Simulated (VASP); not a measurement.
Here is a VASP 6.6.1 calculation.

The input INCAR:

```
PREC = Accurate ; ENCUT = 520
EDIFF = 1E-7 ; ISMEAR = 0
SIGMA = 0.1 ; LREAL = F
LASPH = T ; NELM = 80
ALGO = Normal ; ISIF = 2
LWAVE = F ; LCHARG = T
GGA = PE ; LELF = T
LVHAR = T ; NBANDS = 43
```

File KPOINTS:

```
regular mesh
0
Gamma
  6 6 8
```

File POSCAR:

```
Tl3Ge2H
1.0
    6.9927183664      0.0000000000      0.0000000000
   -3.4963591832      6.0558717468      0.0000000000
    0.0000000000      0.0000000000      3.7635020583
Tl Ge H
3 2 1
Direct
    0.1511998025      0.8488001975      0.5000000000
    0.1511998025      0.3023996051      0.5000000000
    0.6976003949      0.8488001975      0.5000000000
    0.3333333333      0.6666666667      0.0000000000
    0.6666666667      0.3333333333      0.0000000000
    0.6666666667      0.3333333333      0.5000000000
```

Potentials or basis: VASP PAW PBE potentials, release 64 (Tl_d, Ge_d, H).

Launch:

```bash
$ cat potpaw_PBE.64/Tl_d/POTCAR potpaw_PBE.64/Ge_d/POTCAR potpaw_PBE.64/H/POTCAR > POTCAR
$ mpirun -np 1 vasp_std > vasp.out
```

Question: Predict the largest force.

Answer: 0.007 eV/Å.

Question: Estimate the band gap on the k mesh.

Answer: Zero (bands 34 and 35 overlap by 1.40 eV).

Question: What does it give for the pressure?

Answer: 0.0 GPa.

Forces in eV/Å, atoms in the order of the input:
```
Tl  -0.006  0.004  0.000
Tl   0.000 -0.007  0.000
Tl   0.006  0.004  0.000
Ge   0.000  0.000  0.000
Ge   0.000  0.000  0.000
H    0.000  0.000  0.000
```

Caveat: spin-orbit coupling is left out, which moves the levels of the heavy elements.

Cost: the PBE single point behind this (6 atoms in its input) took 4.2 min (wall time) on one MPI rank of Intel Xeon 8481C. The host was shared, so the time is rough.
